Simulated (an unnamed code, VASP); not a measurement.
## One calculation of ZnSe2, two programs

```xyz
3
Lattice="1.8643 1.0763 5.1841 -1.8643 1.0763 5.1841 0.0000 -2.1527 5.1841" Properties=species:S:1:pos:R:3 pbc="T T T"
Zn    0.0000    0.0000    0.0000
Se    0.0000    0.0000   11.8220
Se    0.0000    0.0000    3.7302
```

Alike in both runs: functional PBE; k mesh 6 × 6 × 6; occupations gaussian, width 0.1 eV; no spin polarisation.

The unnamed code relaxed the structure, and its values are those at the end. VASP's run is a single point on that final structure, the one shown.

```csv
,VASP,unnamed code
version,VASP 6.6.1,unnamed code
potentials or method,"VASP PAW PBE potentials, release 64 (Zn, Se), cutoff 520 eV","scalar-relativistic, plane waves, PAW"
valence electrons in the cell,24,44
```

The unnamed code gave:

* gap on the k mesh at the Fermi level (eV): none
* pressure (GPa): -0.1
* rms of the force components (eV/Å): 0.004

Problem. Which values does VASP return?

Solution. gap on the k mesh at the Fermi level (eV): none; pressure (GPa): 0.1; rms of the force components (eV/Å): 0.014.

A gap of «none» marks a metal or a gap that the smearing closes. The functional is the same, so the differences come from potentials, cutoffs and numerics. VASP's potentials hold 24 valence electrons a cell and the unnamed code's 44, so a difference there can come from the potentials and not from the codes.

Cost of the runs:

- unnamed code: 22 s of wall time on 1 thread of an Arm Neoverse V1, started by `dft run input.yaml --threads 1 --pin off --max-ram 2560MiB --backend cpu --events-out ev --progress --plain --runs-dir out`.

Each run was timed once on a shared host, so it is rough. The unnamed code's time covers its whole relaxation, of 6 steps. The unnamed code was a development build.
